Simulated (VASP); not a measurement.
Wanted: the native input for a VASP 6.6.1 run.

```yaml
Task: single point
Functional: PBE
Potentials_or_basis: VASP PAW PBE potentials, release 64 (Hf_pv)
Cutoff: 520 eV
k_mesh: 10 × 10 × 10
Occupations: fermi-dirac, width 0.03 eV
Spin: no spin polarisation
Dipole_correction: no
Further_INCAR_settings: ALGO = Normal; EDIFF = 1e-06; NBANDS = 17
```

The structure of Hf lies in POSCAR:

```
Hf
1.0
    0.0000000000      3.2700369591      3.2700369591
    3.2700369591      0.0000000000      3.2700369591
    3.2700369591      3.2700369591      0.0000000000
Hf
2
Direct
    0.0000000000      0.0000000000      0.0000000000
    0.2545871041      0.2545871041      0.2454128959
```

This cell differs from its parent crystal: atom 2 (Hf) moved by [0.0, 0.0, 0.03] A.

These files were run (other wordings do the same):

INCAR

```
SYSTEM = Hf
PREC     = Accurate       ! precision mode
ENCUT    = 520            ! plane-wave cutoff, eV
EDIFF    = 1E-6           ! SCF threshold, eV
ISMEAR   = -1             ! smearing method
SIGMA    = 0.03           ! smearing width, eV
LREAL    = .FALSE.        ! projectors in reciprocal space
LASPH    = .TRUE.         ! aspherical terms in the spheres
NELM     = 60             ! most SCF steps
ALGO     = Normal         ! electronic algorithm
ISIF     = 2              ! what is computed and relaxed
LWAVE    = .FALSE.        ! write WAVECAR
LCHARG   = .TRUE.         ! write CHGCAR
GGA      = PE             ! functional
LELF     = .TRUE.         ! ELF
LVHAR    = .TRUE.       
NBANDS   = 17             ! bands
```

KPOINTS

```
regular mesh
0
G
  10 10 10
  0 0 0
```

Potentials or basis: VASP PAW PBE potentials, release 64 (Hf_pv).

Launch:

```console
$ cat potpaw_PBE.64/Hf_pv/POTCAR > POTCAR
$ mpirun -np 1 vasp_std > vasp.out
```

It gave:

```yaml
Pressure: -0.2 GPa
Largest_force: 0.073 eV/Å
Band_gap_on_the_k_mesh: zero (band 10 reaches 1.89 eV, above the bottom of band 11 at 1.20 eV)
```

Caveat: the cell differs from its parent crystal (atom 2 (Hf) moved by [0.0, 0.0, 0.03] A); spin-orbit coupling is left out, which moves the levels of the heavy elements.

Wall time 2.7 min on 1 thread of Intel Xeon 6975P-C (shared host), peak memory 0.32 GiB.
